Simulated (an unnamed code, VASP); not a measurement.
**Two plane-wave programs on Nb**

```
CELL_PARAMETERS angstrom
-1.63500 1.63500 1.63500
1.63500 -1.63500 1.63500
1.63500 1.63500 -1.63500
ATOMIC_POSITIONS crystal
Nb 0.00000 0.00000 0.00000
```

Alike in both runs: task relaxation of cell and atoms; functional PBE; dispersion D3(BJ); k mesh 18 × 18 × 18; occupations gaussian, width 0.1 eV; no spin polarisation.

```csv
,VASP,unnamed code
version,VASP 6.6.1,unnamed code
potentials or method,"VASP PAW PBE potentials, release 64 (Nb_sv)","scalar-relativistic, plane waves, PAW"
plane-wave cutoff (eV),500,420
valence electrons in the cell,13,13
```

VASP gave:

```
gap on the k mesh at the Fermi level, each at its own relaxed structure (eV)  : none
relaxed volume (Å³/atom)                                                      : 17.39
relaxed length of the cell vector where the two differ most in proportion (Å) : 2.827
```

Problem. Which values does the unnamed code return?

Solution. gap on the k mesh at the Fermi level, each at its own relaxed structure (eV): none; relaxed volume (Å³/atom): 17.43; relaxed length of the cell vector where the two differ most in proportion (Å): 2.829.

A gap of «none» marks a metal or a gap that the smearing closes.

Time and hardware:

|  | VASP | unnamed code |
| --- | --- | --- |
| wall time | not given | 1.9 s |
| run on | 1 core | 4 threads |
| processor | Intel Xeon 8481C | Intel Xeon Platinum 8488C (Sapphire Rapids) |
| launch command | `mpirun -np 1 vasp_std > vasp.out` | `dft run input.yaml --threads 4 --pin off --max-ram 11264MiB --backend cpu --events-out ev --progress --plain --runs-dir out` |

Each run was timed once on a host shared with other jobs, which can slow it. The unnamed code's time covers its whole relaxation, of 4 steps. The unnamed code was a development build.
